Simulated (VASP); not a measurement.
# CdS4 (P4/mmm) in VASP: single point with PBE

Aim: the single point of CdS4 with PBE.

Everything below comes from runs of VASP 6.6.1. Logs are shortened: lines on timing, memory, paths and dates and some standing lists are left out, and cuts for length are marked.

## 1. The cell of the first run

The structure is tetragonal, space group P4/mmm (No. 123). The conventional cell has a = 4.832 Å, b = 4.832 Å, c = 5.014 Å, α = 90.00°, β = 90.00°, γ = 90.00°. Cd (site symmetry 4/mmm) has 8 S at 2.85 Å within 3.8 Å. S (site symmetry 2mm) has 1 S at 1.98 Å within 2.6 Å.

The cell was generated, and may not be a known phase.

## 2. Single point, PBE

The input, INCAR:

```
ALGO = Normal ; EDIFF = 1E-6
ENCUT = 630 ; GGA = PE
GGA_COMPAT = F ; ISIF = 2
ISMEAR = 0 ; LASPH = T
LCHARG = F ; LREAL = F
LWAVE = F ; NBANDS = 30
NELM = 120 ; PREC = Accurate
SIGMA = 0.1
```

The input, KPOINTS:

```
k-points
0
Gamma
  4 4 4
```

The input, POSCAR:

```
CdS4
1.0
    4.8322574364      0.0000000000      0.0000000000
    0.0000000000      4.8322574364      0.0000000000
    0.0000000000      0.0000000000      5.0142961376
Cd S
1 4
Direct
    0.0000000000      0.0000000000      0.5000000000
    0.0000000000      0.5000000000      0.1972820693
    0.5000000000      0.0000000000      0.1972820693
    0.0000000000      0.5000000000      0.8027179307
    0.5000000000      0.0000000000      0.8027179307
```

Potentials or basis: VASP PAW PBE potentials, release 64 (Cd_sv_GW, S).

The run is started by

```
cat potpaw_PBE.64/Cd_sv_GW/POTCAR potpaw_PBE.64/S/POTCAR > POTCAR
mpirun -np 1 vasp_std > vasp.out
```

OUTCAR:

```text
EDIFF = 1E-6
   ENCUT = 630
   GGA = PE
   ISIF = 2
   ISMEAR = 0
   LASPH = T
   LREAL = F
   NELM = 120
   PREC = Accurate

 ion  position               nearest neighbor table
   1  0.000  0.000  0.500-
   2  0.000  0.500  0.197-   4 1.98
   3  0.500  0.000  0.197-   5 1.98
   4  0.000  0.500  0.803-   2 1.98
   5  0.500  0.000  0.803-   3 1.98

  LATTYP: Found a simple tetragonal cell.
 ALAT       =     4.8322574364
 C/A-ratio  =     1.0376715652

  Lattice vectors:

 A1 = (   4.8322574364,   0.0000000000,   0.0000000000)
 A2 = (   0.0000000000,   4.8322574364,   0.0000000000)
 A3 = (   0.0000000000,   0.0000000000,   5.0142961376)

Analysis of symmetry for initial positions (statically):
=====================================================================
 Subroutine PRICEL returns:
 Original cell was already a primitive cell.

 Routine SETGRP: Setting up the symmetry group for a
 simple tetragonal supercell.

 Subroutine GETGRP returns: Found 16 space group operations
 (whereof 16 operations were pure point group operations)
 out of a pool of 16 trial point group operations.

The static configuration has the point symmetry D_4h.

Analysis of symmetry for dynamics (positions and initial velocities):
=====================================================================
 Subroutine PRICEL returns:
 Original cell was already a primitive cell.

 Routine SETGRP: Setting up the symmetry group for a
 simple tetragonal supercell.

 Subroutine GETGRP returns: Found 16 space group operations
 (whereof 16 operations were pure point group operations)
 out of a pool of 16 trial point group operations.

The dynamic configuration has the point symmetry D_4h.

 Subroutine INISYM returns: Found 16 space group operations
 (whereof 16 operations are pure point group operations),
 and found     1 'primitive' translations

----------------------------------------------------------------------------------------

                                     Primitive cell

  volume of cell :     117.0874

  direct lattice vectors                    reciprocal lattice vectors
     4.832257436  0.000000000  0.000000000     0.206942617  0.000000000  0.000000000
     0.000000000  4.832257436  0.000000000     0.000000000  0.206942617  0.000000000
     0.000000000  0.000000000  5.014296138     0.000000000  0.000000000  0.199429785

  length of vectors
     4.832257436  4.832257436  5.014296138     0.206942617  0.206942617  0.199429785

  position of ions in fractional coordinates (direct lattice)
     0.000000000  0.000000000  0.500000000
     0.000000000  0.500000000  0.197282069
     0.500000000  0.000000000  0.197282069
     0.000000000  0.500000000  0.802717931
     0.500000000  0.000000000  0.802717931

  ion indices of the primitive-cell ions
   primitive index   ion index
                 1           1
                 2           2
                 3           3
                 4           4
                 5           5

----------------------------------------------------------------------------------------

 KPOINTS: k-points

Automatic generation of k-mesh.
 Grid dimensions read from file:
 generate k-points for:    4    4    4

 Generating k-lattice:

  Cartesian coordinates                     Fractional coordinates (reciprocal lattice)
     0.051735654  0.000000000  0.000000000     0.250000000  0.000000000  0.000000000
     0.000000000  0.051735654  0.000000000     0.000000000  0.250000000  0.000000000
     0.000000000  0.000000000  0.049857446     0.000000000  0.000000000  0.250000000

  Length of vectors
     0.051735654  0.051735654  0.049857446

  Shift w.r.t. Gamma in fractional coordinates (k-lattice)
     0.000000000  0.000000000  0.000000000

 Subroutine IBZKPT returns following result:
 ===========================================

 Found     18 irreducible k-points:

 Following reciprocal coordinates:
            Coordinates               Weight
  0.000000  0.000000  0.000000      1.000000
  0.250000  0.000000  0.000000      4.000000
  0.500000  0.000000  0.000000      2.000000
  0.250000  0.250000  0.000000      4.000000
  0.500000  0.250000  0.000000      4.000000
  0.500000  0.500000  0.000000      1.000000
[... 10 lines left out ...]
  0.500000  0.250000  0.500000      4.000000
  0.500000  0.500000  0.500000      1.000000
   k-points           NKPTS =     18   k-points in BZ     NKDIM =     18   number of bands    NBANDS=     30
   number of dos      NEDOS =    301   number of ions     NIONS =      5
   total plane-waves  NPLWV =  67200
   dimension x,y,z NGX =    40 NGY =   40 NGZ =   42
   dimension x,y,z NGXF=    80 NGYF=   80 NGZF=   84
   ions per type =               1   4
   NGX,Y,Z   is equivalent  to a cutoff of  13.76, 13.76, 13.92 a.u.
   NGXF,Y,Z  is equivalent  to a cutoff of  27.52, 27.52, 27.85 a.u.
 SYSTEM =  unknown system
   PREC   = accura    normal or accurate (medium, high low for compatibility)
   ISTART =      0    job   : 0-new  1-cont  2-samecut
   ICHARG =      2    charge: 1-file 2-atom 10-const
   ISPIN  =      1    spin polarized calculation?
   LNONCOLLINEAR =      F non collinear calculations
   LSORBIT =      F    spin-orbit coupling
   LASPH  =      T    aspherical Exc in radial PAW
   ENCUT  =  630.0 eV  46.30 Ry    6.80 a.u.   9.89  9.89 10.26*2*pi/ulx,y,z
   NELM   =    120;   NELMIN=  2; NELMDL= -5     # of ELM steps
   EDIFF  = 0.1E-05   stopping-criterion for ELM
   LREAL  =      F    real-space projection
   EDIFFG = 0.1E-04   stopping-criterion for IOM
   NSW    =      0    number of steps for IOM
   IBRION =     -1    ionic relax: 0-MD 1-quasi-New 2-CG
   NFREE  =      0    steps in history (QN), initial steepest desc. (CG)
   ISIF   =      2    stress and relaxation
   ISYM   =      2    0-nonsym 1-usesym 2-fastsym
   POTIM  = 0.5000    time-step for ionic-motion
   TEBEG  =    0.0;   TEEND  =   0.0 temperature during run
   PSTRESS=    0.0 pullay stress
   NELECT =      44.0000    total number of electrons
   NUPDOWN=      -1.0000    fix difference up-down
   EMIN   =  10.00;   EMAX   =-10.00  energy-range for DOS
   EFERMI =   0.00;   METHOD = LEGACY
   ISMEAR =     0;   SIGMA  =   0.10  broadening in eV -4-tet -1-fermi 0-gaus
   EFERMI_NEDOS =   21; number of points for ismear=-14 and -15
   IALGO  =     38    algorithm
   IMIX   =      4    mixing-type and parameters
     AMIX     =   0.40;   BMIX     =  1.00
     AMIX_MAG =   1.60;   BMIX_MAG =  1.00
  volume/ion in A,a.u.               =      23.42       158.03
  Fermi-wavevector in a.u.,A,eV,Ry     =   1.181378  2.232481 18.989038  1.395655
  Thomas-Fermi vector in A             =   2.317653
   LORBIT       =      0    0 simple, 1 ext, 2 COOP (PROOUT), +10 PAW based schemes
   GGA     = PE    functional components
   LHFCALC =     F    Hartree Fock is set to
   AEXX    =    0.0000 exact exchange contribution
   IVDW    =     0    specifies the selected vdW correction
   LEPSILON=     F    determine dielectric tensor
   LRPA    =     F    only Hartree local field effects (RPA)
 non-spin polarized calculation
 Gauss-broadening in eV      SIGMA  =   0.10
  energy-cutoff  :      630.00
  volume of cell :      117.09
 maximum number of plane-waves:      4236
 NGX is ok and might be reduce to    40

 number of electron      43.9999994 magnetization

 Free energy of the ion-electron system (eV)
  ---------------------------------------------------
  ext. energy  EPLUGINS =         0.00000000
  ---------------------------------------------------
  free energy    TOTEN  =       -16.83184181 eV

  energy without entropy =      -16.81739144  energy(sigma->0) =      -16.82461662

 E-fermi :   3.8222     XC(G=0):  -9.1625

 val. band max:        3.8194374105   @ k =   0.0000   0.0000   0.5000
 cond. band min:       3.8410237667   @ k =   0.2500   0.0000   0.2500
 fundamental gap:      0.0215863562
 Fermi energy:         3.8221857271

 k-point     1 :       0.0000    0.0000    0.0000
  band No.  band energies     occupation
      1     -98.8528      2.00000
      2     -59.9199      2.00000
      3     -59.9199      2.00000
      4     -59.9114      2.00000
      5     -12.1674      2.00000
      6     -11.3329      2.00000
[... 22 lines left out ...]
     29       9.2571      0.00000
     30       9.9705      0.00000

 k-point     2 :       0.2500    0.0000    0.0000
  band No.  band energies     occupation
      1     -98.8528      2.00000
      2     -59.9199      2.00000
      3     -59.9199      2.00000
      4     -59.9114      2.00000
      5     -12.0437      2.00000
      6     -11.4506      2.00000
[... 22 lines left out ...]
     29       9.7813      0.00000
     30      10.0213      0.00000

 k-point     3 :       0.5000    0.0000    0.0000
  band No.  band energies     occupation
      1     -98.8528      2.00000
      2     -59.9199      2.00000
      3     -59.9199      2.00000
      4     -59.9114      2.00000
      5     -11.7654      2.00000
      6     -11.7232      2.00000
[... 22 lines left out ...]
     29      10.2006      0.00000
     30      10.3754      0.00000

 k-point     4 :       0.2500    0.2500    0.0000
  band No.  band energies     occupation
      1     -98.8528      2.00000
      2     -59.9199      2.00000
      3     -59.9199      2.00000
      4     -59.9114      2.00000
      5     -11.9456      2.00000
      6     -11.5231      2.00000
[... 418 lines left out ...]
     29      11.0168      0.00000
     30      11.7795      0.00000

 k-point    17 :       0.5000    0.2500    0.5000
  band No.  band energies     occupation
      1     -98.8528      2.00000
      2     -59.9199      2.00000
      3     -59.9199      2.00000
      4     -59.9114      2.00000
      5     -11.5124      2.00000
      6     -11.5047      2.00000
[... 22 lines left out ...]
     29      11.2762      0.00000
     30      11.4191      0.00000

 k-point    18 :       0.5000    0.5000    0.5000
  band No.  band energies     occupation
      1     -98.8528      2.00000
      2     -59.9199      2.00000
      3     -59.9199      2.00000
      4     -59.9115      2.00000
      5     -11.5014      2.00000
      6     -11.5014      2.00000
[... 22 lines left out ...]
     29      10.5909      0.00000
     30      10.8613      0.00000

------------------------ aborting loop because EDIFF is reached ----------------------------------------

  FORCE on cell =-STRESS in cart. coord.  units (eV):
  Direction    XX          YY          ZZ          XY          YZ          ZX
  --------------------------------------------------------------------------------------
  -------------------------------------------------------------------------------------
  Total       -0.0573562     -0.0573562     -0.7237741      0.0000000      0.0000000      0.0000000
  in kB       -0.7848389     -0.7848389     -9.9038382      0.0000000      0.0000000      0.0000000
  external PRESSURE =      -3.8245054 kB  Pullay stress =       0.0000000 kB

 VOLUME and BASIS-vectors are now :
 -----------------------------------------------------------------------------
  energy-cutoff  :      630.00
  volume of cell :      117.09
      direct lattice vectors                 reciprocal lattice vectors
     4.832257436  0.000000000  0.000000000     0.206942617  0.000000000  0.000000000
     0.000000000  4.832257436  0.000000000     0.000000000  0.206942617  0.000000000
     0.000000000  0.000000000  5.014296138     0.000000000  0.000000000  0.199429785

 POSITION                                       TOTAL-FORCE (eV/Angst)
 -----------------------------------------------------------------------------------
      0.00000      0.00000      2.50715         0.000000     -0.000000      0.000000
      0.00000      2.41613      0.98923         0.000000     -0.000000     -0.172058
      2.41613      0.00000      0.98923         0.000000      0.000000     -0.172058
      0.00000      2.41613      4.02507        -0.000000     -0.000000      0.172058
      2.41613      0.00000      4.02507         0.000000     -0.000000      0.172058
 -----------------------------------------------------------------------------------
    total drift:                               -0.000000     -0.000000      0.000000

  FREE ENERGIE OF THE ION-ELECTRON SYSTEM (eV)
  ---------------------------------------------------
  free  energy   TOTEN  =       -16.8318418110 eV

  energy  without entropy=      -16.8173914358  energy(sigma->0) =      -16.82461662
```

It took 32 s on 1 thread of AMD EPYC 9R45 (Zen 5), shared host; peak memory 0.26 GiB.

Results:

* Free energy: -16.8318 eV
* Pressure: -0.4 GPa
* Largest force: 0.172 eV/Å
* Band gap on the k mesh: zero (bands 22 and 23 overlap by 1.59 eV)

Forces on the atoms (eV/Å):
```
Cd   0.000  0.000  0.000
S    0.000  0.000 -0.172
S    0.000  0.000 -0.172
S    0.000  0.000  0.172
S    0.000  0.000  0.172
```

Stress tensor (GPa, compression positive):
```
-0.08  0.00  0.00
 0.00 -0.08  0.00
 0.00  0.00 -0.99
```

Levels at points of the mesh, in eV from the Fermi level:
```tsv
k point	band 19	band 20	band 21	band 22	band 23	band 24	band 25	band 26
(0.00, 0.00, 0.00)	-2.70	-0.98	-0.98	0.43	0.85	0.85	4.02	4.02
(0.50, 0.00, 0.00)	-3.70	-1.26	-0.29	-0.19	-0.16	1.43	4.54	5.50
(0.50, 0.50, 0.00)	-2.27	-2.11	-1.46	0.69	0.75	1.26	4.70	5.47
(0.00, 0.00, 0.50)	-2.83	-2.31	-2.31	-0.59	0.00	0.00	2.37	2.40
(0.50, 0.00, 0.50)	-3.35	-3.24	-2.25	-1.21	-0.90	1.29	1.41	4.21
(0.50, 0.50, 0.50)	-2.42	-2.30	-1.90	0.51	0.70	1.33	1.33	4.53
```

The gap in the log of VASP goes by the Fermi energy; the results here count the filled bands.